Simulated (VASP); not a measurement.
Wanted: the native input for a VASP 6.6.1 run.

* Task: single point
* Functional: PBE
* Dispersion: D3(BJ)
* Potentials or basis: VASP PAW PBE potentials, release 64 (Fe_sv, O)
* Cutoff: 700 eV
* k mesh: 6 × 6 × 6
* Occupations: fermi-dirac, width 0.05 eV
* Spin: collinear spin, ferromagnetic start
* Starting moments: [3.5, 0.0] μB
* Hubbard terms: Fe d U = 6.9 eV, J = 0.9 eV
* Dipole correction: no
* LDAUTYPE: 1
* Hund's J: 0.9
* Further INCAR settings: ALGO = Normal; EDIFF = 1e-06; NBANDS = 22

The structure of FeO lies in POSCAR:

```
FeO
1.0
   -0.0031100000      2.1552300000      2.0644500000
    2.2134800000     -0.0482100000      2.1095500000
    2.2189800000      2.2058300000     -0.0537100000
Fe O
1 1
Direct
    0.0023800000      0.9908100000      0.0022500000
    0.5012360249      0.4871872515      0.5057364007
```

The input as run:

INCAR

```
SYSTEM = FeO
  PREC = Accurate
  ENCUT = 700
  EDIFF = 1E-6
  ISMEAR = -1
  SIGMA = 0.05
  LREAL = .FALSE.
  LASPH = .TRUE.
  NELM = 200
  ALGO = Normal
  ISIF = 2
  LWAVE = .FALSE.
  LCHARG = .FALSE.
  ISPIN = 2
  MAGMOM = 3.5 0
  LORBIT = 11
  LMAXMIX = 4
  LDAU = .TRUE.
  LDAUTYPE = 1
  LDAUL = 2 -1
  LDAUU = 6.9 0
  LDAUJ = 0.9 0
  LDAUPRINT = 1
  GGA = PE
  IVDW = 12
  NBANDS = 22
  GGA_COMPAT = .FALSE.
```

KPOINTS

```
regular mesh
0
G
  6 6 6
  0 0 0
```

Potentials or basis: VASP PAW PBE potentials, release 64 (Fe_sv, O).

Run with:

```bash
$ cat potpaw_PBE.64/Fe_sv/POTCAR potpaw_PBE.64/O/POTCAR > POTCAR
$ mpirun -np 1 vasp_std > vasp.out
```

It gave:

| Quantity | Value |
| --- | --- |
| Pressure | -3.8 GPa |
| Largest force | 0.089 eV/Å |
| Band gap on the k mesh | zero (filled and empty bands overlap) |
| Net moment | 4.01 μB per cell |
| Site moments | Fe +3.69; O +0.18 μB |
| Valence electrons inside the program's atomic spheres | Fe 13.63; O 5.01 |
| Dispersion energy per atom | -0.193 eV |

Caveat: the k points lie up to 0.42 Å⁻¹ apart, too coarse for converged energies and pressures of a metal; three body term missing; a cell with one magnetic atom can't hold antiferromagnetic order, which such compounds often take.

Run time: 6.7 min on 1 thread of Intel(R) Xeon(R) Platinum 8488C (Sapphire Rapids), with other jobs on the host, peak memory 0.26 GiB.
